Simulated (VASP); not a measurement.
## AlGa: relaxation of cell and atoms with PBE

AlGa:

```xyz
2
Lattice="0.0000 2.5345 2.5345 2.5345 0.0000 2.5345 2.5345 2.5345 0.0000" Properties=species:S:1:pos:R:3 pbc="T T T"
Al    0.0000    0.0000    0.0000
Ga    2.5345    2.5345    2.5345
```

The cell was generated, and may not be a known phase.

| Item | Value |
| --- | --- |
| Program | VASP 6.6.1 |
| Task | relaxation of cell and atoms |
| Functional | PBE |
| Potentials or basis | VASP PAW PBE potentials, release 64 (Al, Ga_d) |
| Cutoff | 500 eV |
| k mesh | 6 × 6 × 6 |
| Occupations | gaussian, width 0.1 eV |
| Spin | no spin polarisation |
| Dipole correction | no |
| Further INCAR settings | ALGO = Normal; EDIFF = 1e-07; IBRION = 2; EDIFFG = -0.04; NSW = 90; ISIF = 3 |

```json
{"Relaxed volume": "19.44 Å³/atom", "Relaxed cell": "a = 3.803 Å, b = 3.803 Å, c = 3.803 Å, α = 60.00°, β = 60.00°, γ = 60.00°", "Space group after relaxing (to 0.1 Å)": "Fm-3m (No. 225)", "Energy gained by relaxing": "127.2 meV/atom", "Ionic steps": "3", "Pressure after relaxing": "0.1 GPa", "Band gap on the k mesh": "zero (bands 8 and 9 overlap by 4.95 eV)"}
```

The path:
```tsv
step	energy change (eV)	largest force (eV/Å)	pressure (GPa)	volume (Å³)
1	0.0000	0.0000	15.03	32.56
2	-0.2463	0.0000	-1.74	40.31
3	-0.2543	0.0000	0.06	38.88
```

Final structure:
```
CELL_PARAMETERS angstrom
0.00000 2.68895 2.68895
2.68895 0.00000 2.68895
2.68895 2.68895 0.00000
ATOMIC_POSITIONS crystal
Al 0.00000 0.00000 0.00000
Ga 0.50000 0.50000 0.50000
```

Levels at points of the mesh, in eV from the Fermi level:
| k point | band 6 | band 7 | band 8 | band 9 | band 10 | band 11 |
| --- | --- | --- | --- | --- | --- | --- |
| (0.00, 0.00, 0.00) | -10.25 | 2.87 | 2.87 | 2.87 | 5.73 | 6.88 |
| (0.50, 0.00, 0.00) | -6.82 | -5.99 | 2.72 | 2.72 | 3.77 | 3.77 |
| (0.50, 0.50, 0.00) | -5.91 | -4.19 | -0.59 | -0.59 | -0.52 | 3.18 |

Run time: 21 s on 1 thread of Intel(R) Xeon(R) Processor (Emerald Rapids), with other jobs on the host, peak memory 0.16 GiB.

Caveat: the volume moved by over 15 % at a fixed basis, so the end points are rough.
